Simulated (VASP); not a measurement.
Set up this calculation in VASP 6.6.1, as the native input.

```yaml
Task: single point
Functional: PBE
Potentials_or_basis: VASP PAW PBE potentials, release 64 (Mn_pv, O)
Cutoff: 520 eV
k_mesh: 5 × 5 × 8
Occupations: gaussian, width 0.05 eV
Spin: collinear spin, ferromagnetic start
Starting_moments: "[1.0, 1.0, 0.0, 0.0, 0.0, 0.0] μB"
Fixed_moment: 2 μB
Hubbard_terms: Mn d U = 3.9 eV
Dipole_correction: no
Further_INCAR_settings: ALGO = Normal; EDIFF = 1e-07; NBANDS = 38
```

The structure of MnO2 lies in POSCAR:

```
MnO2
1.0
    4.3960000000      0.0000000000      0.0000000000
    0.0000000000      4.3960000000      0.0000000000
    0.0000000000      0.0000000000      2.8710000000
Mn O
2 4
Direct
    0.0000000000      0.0000000000      0.0000000000
    0.5000000000      0.5000000000      0.5000000000
    0.3020000000      0.3020000000      0.0000000000
    0.1980000000      0.8020000000      0.5000000000
    0.6980000000      0.6980000000      0.0000000000
    0.8020000000      0.1980000000      0.5000000000
```

The input as run:

INCAR

```
  PREC = Accurate
  ENCUT = 520
  EDIFF = 1E-7
  ISMEAR = 0
  SIGMA = 0.05
  LREAL = False
  LASPH = True
  NELM = 150
  ALGO = Normal
  ISIF = 2
  LWAVE = False
  LCHARG = False
  ISPIN = 2
  MAGMOM = 1 1 0 0 0 0
  LORBIT = 11
  NUPDOWN = 2.0
  LMAXMIX = 4
  LDAU = True
  LDAUTYPE = 2
  LDAUL = 2 -1
  LDAUU = 3.9 0
  LDAUJ = 0 0
  LDAUPRINT = 1
  GGA = PE
  NBANDS = 38
```

KPOINTS

```
regular mesh
0
Gamma
  5 5 8
```

Potentials or basis: VASP PAW PBE potentials, release 64 (Mn_pv, O).

The run is started by

```bash
$ cat potpaw_PBE.64/Mn_pv/POTCAR potpaw_PBE.64/O/POTCAR > POTCAR
$ mpirun -np 1 vasp_std > vasp.out
```

It gave:

| Property | Result |
| --- | --- |
| Pressure | 7.1 GPa |
| Largest force | 0.327 eV/Å |
| Net moment | 2.00 μB per cell |
| Site moments | Mn +1.20; O -0.10 μB |
| Valence electrons inside the program's atomic spheres | Mn 11.71; O 5.04 |

Caveat: the cell stands under pressure; the total moment is fixed, so each spin has its own Fermi level and the state may be an excited one; the run started ferromagnetic, and an antiferromagnetic order may lie lower in energy.

Wall time 4 min on 1 thread of AMD EPYC 9755 128-Core Processor, on a shared host, peak memory 0.22 GiB.
